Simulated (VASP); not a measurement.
# HfB12 (I4/mmm) in VASP: a series of runs, part 2 of 2

VASP 6.6.1. The steps go on from the part before.

## 4. Relaxation of cell and atoms, PBE

INCAR

```
  PREC = Accurate
  ENCUT = 500
  EDIFF = 1E-7
  ISMEAR = 0
  SIGMA = 0.1
  LREAL = False
  LASPH = True
  NELM = 120
  ALGO = Normal
  ISIF = 3
  LWAVE = False
  LCHARG = False
  GGA = PE
  IBRION = 2
  NSW = 90
  EDIFFG = -0.04
  GGA_COMPAT = False
  NELMIN = 4
```

KPOINTS

```
regular mesh
0
Gamma
  6 6 6
```

POSCAR

```
HfB12
1.0
   -3.6192531000      3.6192531000      2.1116146600
    3.6192531000     -3.6192531000      2.1116146600
    3.6192531000      3.6192531000     -2.1116146600
Hf B
1 12
Direct
    0.0000000000      0.0000000000      0.0000000000
    0.0000000000      0.5000000000      0.0000000000
    0.0000000000      0.0000000000      0.5000000000
    0.5000000000      0.5000000000      0.5000000000
    0.5000000000      0.0000000000      0.0000000000
    0.0000000000      0.6485956300      0.6485956300
    0.3514043700      0.0000000000      0.3514043700
    0.6485956300      0.0000000000      0.6485956300
    0.0000000000      0.3514043700      0.3514043700
    0.5000000000      0.7137846600      0.2137846600
    0.2862153400      0.5000000000      0.7862153400
    0.7137846600      0.5000000000      0.2137846600
    0.5000000000      0.2862153400      0.7862153400
```

Potentials or basis: VASP PAW PBE potentials, release 64 (Hf_pv, B).

Launch:

```sh
cat potpaw_PBE.64/Hf_pv/POTCAR potpaw_PBE.64/B/POTCAR > POTCAR
mpirun -np 1 vasp_std > vasp.out
```

OUTCAR:

```text
PREC = Accurate
   ENCUT = 500
   EDIFF = 1E-7
   ISMEAR = 0
   LREAL = False
   LASPH = True
   NELM = 120
   ISIF = 3
   GGA = PE
   IBRION = 2
   NSW = 90
   EDIFFG = -0.04
   NELMIN = 4

 ion  position               nearest neighbor table
   1  0.000  0.000  0.000-   6 2.54   7 2.54   8 2.54   9 2.54  12 2.62  10 2.62  11 2.62  13 2.62
                            12 2.62  10 2.62  11 2.62  13 2.62   3 2.77   2 2.77   4 2.77   5 2.77
   2  0.000  0.500  0.000-  10 2.11  11 2.11  12 2.11  13 2.11   5 2.11   5 2.11   1 2.77   1 2.77

   3  0.000  0.000  0.500-  11 2.11  13 2.11  12 2.11  10 2.11   4 2.11   4 2.11   1 2.77   1 2.77

   4  0.500  0.500  0.500-  10 2.11  11 2.11  12 2.11  13 2.11   3 2.11   3 2.11   1 2.77   1 2.77

   5  0.500  0.000  0.000-  10 2.11  12 2.11  13 2.11  11 2.11   2 2.11   2 2.11   1 2.77   1 2.77

   6  0.000  0.649  0.649-   9 2.15   1 2.54
   7  0.351  0.000  0.351-   8 2.15   1 2.54
   8  0.649  0.000  0.649-   7 2.15   1 2.54
   9  0.000  0.351  0.351-   6 2.15   1 2.54
  10  0.500  0.714  0.214-   3 2.11   4 2.11   5 2.11   2 2.11   1 2.62   1 2.62
  11  0.286  0.500  0.786-   2 2.11   4 2.11   5 2.11   3 2.11   1 2.62   1 2.62
  12  0.714  0.500  0.214-   2 2.11   3 2.11   4 2.11   5 2.11   1 2.62   1 2.62
  13  0.500  0.286  0.786-   2 2.11   4 2.11   5 2.11   3 2.11   1 2.62   1 2.62

  LATTYP: Found a body centered tetragonal cell.
 ALAT       =     7.2385062000
 C/A-ratio  =     0.5834393455

  Lattice vectors:

 A1 = (  -3.6192531000,   3.6192531000,   2.1116146600)
 A2 = (   3.6192531000,  -3.6192531000,   2.1116146600)
 A3 = (   3.6192531000,   3.6192531000,  -2.1116146600)

Analysis of symmetry for initial positions (statically):
=====================================================================
 Subroutine PRICEL returns:
 Original cell was already a primitive cell.

 Routine SETGRP: Setting up the symmetry group for a
 body centered tetragonal supercell.

 Subroutine GETGRP returns: Found 16 space group operations
 (whereof 16 operations were pure point group operations)
 out of a pool of 16 trial point group operations.

The static configuration has the point symmetry D_4h.

Analysis of symmetry for dynamics (positions and initial velocities):
=====================================================================
 Subroutine PRICEL returns:
 Original cell was already a primitive cell.

 Routine SETGRP: Setting up the symmetry group for a
 body centered tetragonal supercell.

 Subroutine GETGRP returns: Found 16 space group operations
 (whereof 16 operations were pure point group operations)
 out of a pool of 16 trial point group operations.

The dynamic configuration has the point symmetry D_4h.

 Subroutine INISYM returns: Found 16 space group operations
 (whereof 16 operations are pure point group operations),
 and found     1 'primitive' translations

----------------------------------------------------------------------------------------

                                     Primitive cell

  volume of cell :     110.6401

  direct lattice vectors                    reciprocal lattice vectors
    -3.619253100  3.619253100  2.111614660     0.000000000  0.138150051  0.236785626
     3.619253100 -3.619253100  2.111614660     0.138150051  0.000000000  0.236785626
     3.619253100  3.619253100 -2.111614660     0.138150051  0.138150051  0.000000000

  length of vectors
     5.536867569  5.536867569  5.536867569     0.274140237  0.274140237  0.195373676

  position of ions in fractional coordinates (direct lattice)
     0.000000000  0.000000000  0.000000000
[... 94 lines left out ...]
   ISPIN  =      1    spin polarized calculation?
   LNONCOLLINEAR =      F non collinear calculations
   LSORBIT =      F    spin-orbit coupling
   LASPH  =      T    aspherical Exc in radial PAW
   ENCUT  =  500.0 eV  36.75 Ry    6.06 a.u.  10.09 10.09 10.09*2*pi/ulx,y,z
   NELM   =    120;   NELMIN=  4; NELMDL= -5     # of ELM steps
   EDIFF  = 0.1E-06   stopping-criterion for ELM
   LREAL  =      F    real-space projection
   EDIFFG = -.4E-01   stopping-criterion for IOM
   NSW    =     90    number of steps for IOM
   IBRION =      2    ionic relax: 0-MD 1-quasi-New 2-CG
   NFREE  =      1    steps in history (QN), initial steepest desc. (CG)
   ISIF   =      3    stress and relaxation
   ISYM   =      2    0-nonsym 1-usesym 2-fastsym
   POTIM  = 0.5000    time-step for ionic-motion
   TEBEG  =    0.0;   TEEND  =   0.0 temperature during run
   PSTRESS=    0.0 pullay stress
   NELECT =      46.0000    total number of electrons
   NUPDOWN=      -1.0000    fix difference up-down
   EMIN   =  10.00;   EMAX   =-10.00  energy-range for DOS
   EFERMI =   0.00;   METHOD = LEGACY
   ISMEAR =     0;   SIGMA  =   0.10  broadening in eV -4-tet -1-fermi 0-gaus
   EFERMI_NEDOS =   21; number of points for ismear=-14 and -15
   IALGO  =     38    algorithm
   IMIX   =      4    mixing-type and parameters
     AMIX     =   0.40;   BMIX     =  1.00
     AMIX_MAG =   1.60;   BMIX_MAG =  1.00
  volume/ion in A,a.u.               =       8.51        57.43
  Fermi-wavevector in a.u.,A,eV,Ry     =   1.221865  2.308990 20.312876  1.492954
  Thomas-Fermi vector in A             =   2.357032
   LORBIT       =      0    0 simple, 1 ext, 2 COOP (PROOUT), +10 PAW based schemes
   GGA     = PE    functional components
   LHFCALC =     F    Hartree Fock is set to
   AEXX    =    0.0000 exact exchange contribution
   IVDW    =     0    specifies the selected vdW correction
   LEPSILON=     F    determine dielectric tensor
   LRPA    =     F    only Hartree local field effects (RPA)
 conjugate gradient relaxation of ions
 non-spin polarized calculation
 Gauss-broadening in eV      SIGMA  =   0.10
  energy-cutoff  :      500.00
  volume of cell :      110.64
 maximum number of plane-waves:      2860
   NGX = 21   NGY = 21   NGZ = 21

--------------------------------------- Ionic step        1  -------------------------------------------

 number of electron      46.0000002 magnetization

 Free energy of the ion-electron system (eV)
  ---------------------------------------------------
  ext. energy  EPLUGINS =         0.00000000
  ---------------------------------------------------
  free energy    TOTEN  =       -73.05774830 eV

  energy without entropy =      -73.03123576  energy(sigma->0) =      -73.04449203

------------------------ aborting loop because EDIFF is reached ----------------------------------------

  FORCE on cell =-STRESS in cart. coord.  units (eV):
  Direction    XX          YY          ZZ          XY          YZ          ZX
  --------------------------------------------------------------------------------------
  -------------------------------------------------------------------------------------
  Total      -24.4041172    -24.4041172    -17.7557800      0.0000000      0.0000000     -0.0000000
  in kB     -353.3955804   -353.3955804   -257.1211298      0.0000000      0.0000000     -0.0000000
  external PRESSURE =    -321.3040969 kB  Pullay stress =       0.0000000 kB
[... 34 lines left out ...]
--------------------------------------- Ionic step        2  -------------------------------------------

 number of electron      46.0000001 magnetization

 E-fermi :  10.2029     XC(G=0): -13.0721

 val. band max:       10.1910557059   @ k =  -0.1667  -0.3333   0.1667
 cond. band min:      10.2149788974   @ k =   0.1667   0.0000  -0.0000
 fundamental gap:      0.0239231915
 Fermi energy:        10.2028867295

 k-point     1 :       0.0000    0.0000    0.0000
  band No.  band energies     occupation
      1     -20.6386      2.00000
      2     -20.6386      2.00000
      3     -20.5514      2.00000
      4      -8.0343      2.00000
      5      -3.9319      2.00000
      6      -2.2807      2.00000
[... 870 lines left out ...]
  FREE ENERGIE OF THE ION-ELECTRON SYSTEM (eV)
  ---------------------------------------------------
  free  energy   TOTEN  =       -75.8401883407 eV

  energy  without entropy=      -75.8127207996  energy(sigma->0) =      -75.82645457

[... ionic steps 4 to 23 ...]

--------------------------------------- Ionic step       24  -------------------------------------------

 number of electron      46.0000000 magnetization

------------------------ aborting loop because EDIFF is reached ----------------------------------------
[... 89 lines left out ...]
--------------------------------------- Ionic step       26  -------------------------------------------

 number of electron      46.0000000 magnetization

 Free energy of the ion-electron system (eV)
  ---------------------------------------------------
  ext. energy  EPLUGINS =         0.00000000
  ---------------------------------------------------
  free energy    TOTEN  =       -80.13774858 eV

  energy without entropy =      -80.12850182  energy(sigma->0) =      -80.13312520

 E-fermi :   7.9238     XC(G=0): -12.3832

 val. band max:        7.9148589163   @ k =   0.5000   0.0000   0.0000
 cond. band min:       7.9313454862   @ k =  -0.3333   0.3333   0.0000
 fundamental gap:      0.0164865700
 Fermi energy:         7.9237665903

 k-point     1 :       0.0000    0.0000    0.0000
  band No.  band energies     occupation
      1     -22.5566      2.00000
      2     -22.4594      2.00000
      3     -22.4594      2.00000
      4      -8.3178      2.00000
      5      -2.8713      2.00000
      6      -2.8436      2.00000
[... 823 lines left out ...]
  FREE ENERGIE OF THE ION-ELECTRON SYSTEM (eV)
  ---------------------------------------------------
  free  energy   TOTEN  =       -80.1377485764 eV

  energy  without entropy=      -80.1285018161  energy(sigma->0) =      -80.13312520

 reached required accuracy - stopping structural energy minimisation
```

Run time: 32 min. Hardware: 1 thread of AMD EPYC 9R14 (Zen 4), shared host; peak memory 0.26 GiB.

Results:

```yaml
Free_energy: -80.1377 eV
Relaxed_volume: 7.48 Å³/atom
Relaxed_cell: a = 5.035 Å, b = 5.035 Å, c = 5.035 Å, α = 106.36°, β = 106.36°, γ = 115.89°
Space_group_after_relaxing_to_0.05_Å: I4/mmm (No. 139)
Energy_gained_by_relaxing: 544.6 meV/atom
Ionic_steps: 26
Pressure_after_relaxing: 0.1 GPa
Largest_force_after_relaxing: 0.035 eV/Å
Band_gap_on_the_k_mesh: zero (band 23 reaches 10.03 eV, above the bottom of band 24 at 6.90 eV)
```

Forces in eV/Å, atoms in the order of the input:
```
Hf   0.000  0.000  0.000
B    0.000  0.000  0.000
B    0.000  0.000  0.000
B    0.000  0.000  0.000
B    0.000  0.000  0.000
B   -0.013  0.000  0.000
B    0.000  0.013  0.000
B    0.000 -0.013  0.000
B    0.013  0.000  0.000
B   -0.035  0.000  0.000
B    0.000  0.035  0.000
B    0.000 -0.035  0.000
B    0.035  0.000  0.000
```

The path:
```csv
step,energy change (eV),largest force (eV/Å),pressure (GPa),volume (Å³)
1,0.0000,0.8649,-32.13,110.64
2,-2.6813,1.4671,13.67,85.48
3,-2.7824,1.4516,3.40,88.75
4,-3.4471,0.7750,7.51,87.50
5,-3.5534,0.7003,11.05,86.88
6,-4.0249,0.9743,0.43,91.48
7,-4.2622,1.5859,-7.51,96.58
8,-3.9713,2.8173,-14.66,106.90
9,-4.3202,1.8437,-10.08,98.93
10,-4.6555,1.5887,-9.96,99.88
11,-5.2591,1.7265,-7.64,102.40
12,-2.2912,7.7515,10.25,105.97
13,-5.3902,2.0467,-6.82,102.88
14,-5.2155,3.5023,-2.63,104.05
15,-5.4228,2.3973,-5.84,103.21
16,-5.8898,2.6286,-3.58,102.59
17,-6.0040,2.7739,-0.45,101.86
18,-6.5079,1.6625,-2.99,101.48
19,-6.7932,1.3787,-4.72,100.96
20,-6.8060,1.4893,-4.82,100.84
21,-7.0365,0.2122,-1.83,98.89
22,-7.0437,0.4116,-1.11,98.50
23,-7.0761,0.1345,-0.58,97.77
24,-7.0794,0.0509,-0.31,97.47
25,-7.0794,0.0483,-0.29,97.45
26,-7.0800,0.0348,0.08,97.30
```

Final structure:
```
Hf B
1.0
    -3.01721    3.01721    2.67207
     3.01721   -3.01721    2.67207
     3.01721    3.01721   -2.67207
Hf B
1 12
Cartesian
  0.0000 0.0000 0.0000
  1.5086 -1.5086 1.3360
  1.5086 1.5086 -1.3360
  1.5086 1.5086 1.3360
  -1.5086 1.5086 1.3360
  3.8392 0.0000 0.0000
  0.0000 2.1952 0.0000
  3.0172 0.8220 2.6721
  2.1952 0.0000 0.0000
  1.3909 0.0000 2.6721
  3.0172 1.6263 0.0000
  0.0000 1.3909 2.6721
  1.6263 3.0172 0.0000
```

Levels at points of the mesh, in eV from the Fermi level:
```csv
k point,band 21,band 22,band 23,band 24,band 25,band 26
"(0.00, 0.00, 0.00)",0.71,1.15,1.91,2.45,2.51,2.75
"(0.50, 0.00, 0.00)",-2.30,-1.04,-0.27,-0.01,0.12,1.98
"(0.50, 0.50, 0.00)",-1.26,-1.10,-1.04,-0.30,0.76,1.53
"(0.50, 0.50, 0.50)",-1.83,-0.40,0.28,0.28,0.46,0.46
```

Caveat: spin-orbit coupling is left out, which moves the levels of the heavy elements.

## 5. Single point, PBE

This run uses another cell than the first one, of 7.48 Å³/atom, 0.879 times its volume.

INCAR

```
PREC = Accurate
ENCUT = 500
EDIFF = 1E-6
ISMEAR = 0
SIGMA = 0.1
LREAL = False
LASPH = True
NELM = 120
ALGO = Normal
ISIF = 2
LWAVE = False
LCHARG = False
GGA = PE
NBANDS = 35
GGA_COMPAT = False
```

KPOINTS

```
Automatic mesh
0
Gamma
  10 10 10
```

POSCAR

```
HfB12
1.0
   -3.0185066637      3.0185066637      2.6691203480
    3.0185066637     -3.0185066637      2.6691203480
    3.0185066637      3.0185066637     -2.6691203480
Hf B
1 12
Direct
    0.0000000000      0.0000000000      0.0000000000
    0.0000000000      0.5000000000      0.0000000000
    0.0000000000      0.0000000000      0.5000000000
    0.5000000000      0.5000000000      0.5000000000
    0.5000000000      0.0000000000      0.0000000000
    0.0000000000      0.6362801374      0.6362801374
    0.3637198626      0.0000000000      0.3637198626
    0.6362801374      0.0000000000      0.6362801374
    0.0000000000      0.3637198626      0.3637198626
    0.5000000000      0.7301164166      0.2301164166
    0.2698835834      0.5000000000      0.7698835834
    0.7301164166      0.5000000000      0.2301164166
    0.5000000000      0.2698835834      0.7698835834
```

Launch:

```sh
cat potpaw_PBE.64/Hf_pv/POTCAR potpaw_PBE.64/B/POTCAR > POTCAR
mpirun -np 1 vasp_std > vasp.out
```

Wall time 5.8 min (1 thread of AMD EPYC 9R14 (Zen 4), shared host); peak memory 0.38 GiB.

Results (log left out):

```yaml
Free_energy: -80.1291 eV
Pressure: 0.0 GPa
Largest_force: 0.015 eV/Å
Band_gap_on_the_k_mesh: zero (band 23 reaches 10.21 eV, above the bottom of band 24 at 6.94 eV)
```

Forces in eV/Å, atoms in the order of the input:
```
Hf   0.000  0.000  0.000
B    0.000  0.000  0.000
B    0.000  0.000  0.000
B    0.000  0.000  0.000
B    0.000  0.000  0.000
B   -0.015  0.000  0.000
B    0.000  0.015  0.000
B    0.000 -0.015  0.000
B    0.015  0.000  0.000
B   -0.002  0.000  0.000
B    0.000  0.002  0.000
B    0.000 -0.002  0.000
B    0.002  0.000  0.000
```

Stress tensor (GPa, compression positive):
```
 0.22  0.00  0.00
 0.00  0.22  0.00
 0.00  0.00 -0.38
```

Levels at points of the mesh, in eV from the Fermi level:
```
           k point  band 21  band 22  band 23  band 24  band 25  band 26
(0.00, 0.00, 0.00)     0.72     1.14     1.93     2.42     2.49     2.73
(0.50, 0.00, 0.00)    -2.30    -1.03    -0.29    -0.02     0.13     1.97
(0.50, 0.50, 0.00)    -1.28    -1.11    -1.01    -0.31     0.77     1.53
(0.50, 0.50, 0.50)    -1.84    -0.42     0.30     0.30     0.45     0.45
```

Caveat: spin-orbit coupling is left out, which moves the levels of the heavy elements.

## 6. Summary

```tsv
task	cell	k mesh	gap on the mesh (eV)	pressure (GPa)	largest force (eV/Å)
single point	a = 5.537 Å, angles 98.4, 98.4, 135.2°, 13 atoms	6 × 6 × 6	none	-32.1	0.87
single point	a = 5.035 Å, angles 106.4, 106.4, 115.8°, 13 atoms	6 × 6 × 6	none	0.2	0.02
relaxation of cell and atoms	relaxed from a = 5.537 Å, angles 98.4, 98.4, 135.2°, 13 atoms	6 × 6 × 6	none	0.1	0.03
single point	a = 5.035 Å, angles 106.3, 106.3, 116.0°, 13 atoms	10 × 10 × 10	none	0.0	0.02
```

Alike in all rows: level PBE; potentials or basis VASP PAW PBE potentials, release 64 (Hf_pv, B); no spin polarisation; cutoff (eV) 500; smearing gaussian 0.1 eV.

Caveats: spin-orbit coupling is left out, which moves the levels of the heavy elements.

Total energies depend on the potentials used, so only differences within one code and one set of settings carry meaning.
